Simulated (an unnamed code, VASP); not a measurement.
# C in VASP and in the unnamed code

```
CELL_PARAMETERS angstrom
6.11114 2.11696 0.00000
-4.88891 4.23392 0.00000
0.00000 0.00000 21.62796
ATOMIC_POSITIONS crystal
C 0.21589 0.14365 0.64786
C 0.35635 0.57224 0.64786
C 0.50000 0.00000 0.63878
C 0.64236 0.42942 0.63997
C 0.78706 0.85764 0.63997
C 0.92776 0.28411 0.64786
C 0.07058 0.71294 0.63997
C 0.26188 0.95375 0.64181
C 0.40391 0.38082 0.64548
C 0.54625 0.80813 0.64181
C 0.69187 0.23812 0.64181
C 0.83333 0.66667 0.64428
C 0.97691 0.09609 0.64548
C 0.11918 0.52309 0.64548
```

Alike in both runs: task single point; functional LDA; k mesh 6 × 6 × 1; occupations gaussian, width 0.04 eV; no spin polarisation.

```csv
,VASP,unnamed code
version,VASP 6.6.1,unnamed code
potentials or method,"VASP PAW LDA potentials, release 64 (C)","scalar-relativistic, plane waves, PAW"
plane-wave cutoff (eV),520,420
valence electrons in the cell,56,56
```

The unnamed code gave:

```
gap on the k mesh at the Fermi level (eV) : 0.04
least direct gap on the mesh (eV)         : 0.04
rms of the force components (eV/Å)        : 0.572
```

**Question.** Which values does VASP return?

**Answer.** gap on the k mesh at the Fermi level (eV): 0.04; least direct gap on the mesh (eV): 0.04; rms of the force components (eV/Å): 0.567.

The unnamed code warns that its potentials were made for another functional, while VASP's fit it. LDA's correlation is that of Perdew and Zunger in VASP and of Perdew and Wang (1992) in the unnamed code. Atom by atom the forces differ by 0.005 eV/Å (rms over components). The unnamed code's warnings: xc potential rough in thin density.

Time and hardware:

- unnamed code: 4.5 s of wall time on 6 threads of an Intel Xeon Platinum 8375C (Ice Lake), started by `dft run input.yaml --threads 6 --pin off --max-ram 17408MiB --backend cpu --events-out ev --progress --plain --runs-dir out`.

Each run was timed once on a host shared with other jobs, which can slow it. A time includes anything else that the run computed. The unnamed code was a development build.
